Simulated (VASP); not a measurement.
Wanted: the native input for a VASP 6.6.1 run.

```yaml
Task: single point
Functional: PBE
Potentials_or_basis: VASP PAW PBE potentials, release 64 (Ba_sv, Ti_sv, O)
Cutoff: 600 eV
k_mesh: 8 × 8 × 8
Occupations: gaussian, width 0.02 eV
Spin: no spin polarisation
Dipole_correction: no
Further_INCAR_settings: ALGO = Normal; EDIFF = 1e-06; NBANDS = 28
```

The structure of BaTiO3 lies in POSCAR:

```
BaTiO3
1.0
    4.0194531618      0.0000000000      0.0000000000
    0.0000000000      4.0194531618      0.0000000000
    0.0000000000      0.0000000000      4.0194531618
Ba Ti O
1 1 3
Direct
    0.0000000000      0.0000000000      0.0000000000
    0.5000000000      0.5000000000      0.5000000000
    0.5000000000      0.5000000000      0.0000000000
    0.0000000000      0.5000000000      0.5000000000
    0.5000000000      0.0000000000      0.5000000000
```

One way to write it, as run:

INCAR

```
ALGO = Normal ; EDIFF = 1E-6
ENCUT = 600 ; GGA = PE
GGA_COMPAT = F ; ISIF = 2
ISMEAR = 0 ; LASPH = T
LCHARG = F ; LREAL = F
LWAVE = F ; NBANDS = 28
NELM = 120 ; PREC = Accurate
SIGMA = 0.02
```

KPOINTS

```
k-points
0
Gamma
  8 8 8
```

Potentials or basis: VASP PAW PBE potentials, release 64 (Ba_sv, Ti_sv, O).

Launch:

```bash
$ cat potpaw_PBE.64/Ba_sv/POTCAR potpaw_PBE.64/Ti_sv/POTCAR potpaw_PBE.64/O/POTCAR > POTCAR
$ mpirun -np 1 vasp_std > vasp.out
```

Results of the run:

The pressure is 1.5 GPa and the band gap on the k mesh is 1.72 eV (least direct gap 1.88 eV).

Caveat: spin-orbit coupling is left out, which moves the levels of the heavy elements.

It took 64 s on 1 thread of Intel Xeon 8481C (shared host), peak memory 0.23 GiB.
